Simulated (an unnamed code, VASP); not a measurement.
Cd: VASP beside the unnamed code

```
Cd
1.0
    -1.65642    1.65642    1.65642
     1.65642   -1.65642    1.65642
     1.65642    1.65642   -1.65642
Cd
1
Direct
  0.00000 0.00000 0.00000
```

Change from the starting cell: volume scaled by 0.8.

Alike in both runs: task relaxation of cell and atoms; functional BLYP; k mesh 10 × 10 × 10; occupations fermi-dirac, width 0.15 eV; no spin polarisation.

|  | VASP | unnamed code |
| --- | --- | --- |
| version | VASP 6.6.1 | unnamed code |
| potentials or method | VASP PAW PBE potentials, release 64 (Cd) | unnamed-code NC |
| plane-wave cutoff (eV) | 600 | 1071 |
| valence electrons in the cell | 12 | 20 |

The unnamed code gave:

| Item | Value |
| --- | --- |
| gap on the k mesh at the Fermi level, each at its own relaxed structure (eV) | none |
| relaxed volume (Å³/atom) | 27.96 |
| relaxed length of the cell vector where the two differ most in proportion (Å) | 3.312 |

What did VASP give for the same quantities?

gap on the k mesh at the Fermi level, each at its own relaxed structure (eV): none; relaxed volume (Å³/atom): 27.75; relaxed length of the cell vector where the two differ most in proportion (Å): 3.303.

VASP's potentials were made for PBE, not for BLYP. A gap of «none» marks a metal or a gap that the smearing closes. VASP's potentials hold 12 valence electrons a cell and the unnamed code's 20, so a difference there can come from the potentials and not from the codes.

Noted on VASP's run: the volume moved by over 15 %. Noted on the unnamed code's run: the potentials were made for another functional, which shifts forces and pressure; the plane-wave basis is chosen anew once the cell has moved, so the energies of steps on either side of that aren't comparable.

Time and hardware:

- unnamed code: 39 s of wall time on 1 thread of an Arm Neoverse V1, started by `dft run input.yaml --threads 1 --pin off --max-ram 2560MiB --backend cpu --events-out ev --progress --plain --runs-dir out`.

Each time is that of a single run on a host shared with other jobs, which can slow it. The unnamed code's time covers its whole relaxation, of 13 steps. The unnamed code was a development build.
